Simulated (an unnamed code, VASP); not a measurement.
## GaN: VASP beside the unnamed code

```
CELL_PARAMETERS angstrom
0.00000 2.27144 2.27144
2.27144 0.00000 2.27144
2.27144 2.27144 0.00000
ATOMIC_POSITIONS crystal
Ga 0.00000 0.00000 0.00000
N 0.25000 0.25000 0.25000
```

Change from the starting cell: hydrostatic strain +1.0%.

Alike in both runs: task single point; functional HSE06; k mesh 6 × 6 × 6; no spin polarisation.

|  | VASP | unnamed code |
| --- | --- | --- |
| version | VASP 6.6.1 | unnamed code |
| potentials or method | VASP PAW PBE potentials, release 64 (Ga_d, N) | plane waves, PAW |
| plane-wave cutoff (eV) | 520 | 420 |
| occupations | gaussian, width 0.01 eV | fixed |
| valence electrons in the cell | 18 | 18 |

|  | VASP | unnamed code | unnamed code less VASP |
| --- | --- | --- | --- |
| gap on the k mesh at the Fermi level (eV) | 2.80 | 2.78 | -0.014 |
| pressure (GPa) | -5.6 | -5.6 | -0.01 |

The unnamed code's warnings: stress exchange threshold loose, stress scf threshold loose.

How long it took:

|  | VASP | unnamed code |
| --- | --- | --- |
| wall time | not given | 15 s |
| run on | 1 core | 2 threads |
| processor | AMD EPYC 7R13 (Zen 3) | AMD EPYC 7R13 (Zen 3) |
| GPUs | none | 1 NVIDIA H100 GPU |
| launch command | `mpirun -np 1 vasp_std > vasp.out` | not recorded |

Each time is that of a single run on a shared host, so it is rough. A time includes anything else that the run computed. The unnamed code was a development build. These times show the scale of the cost.
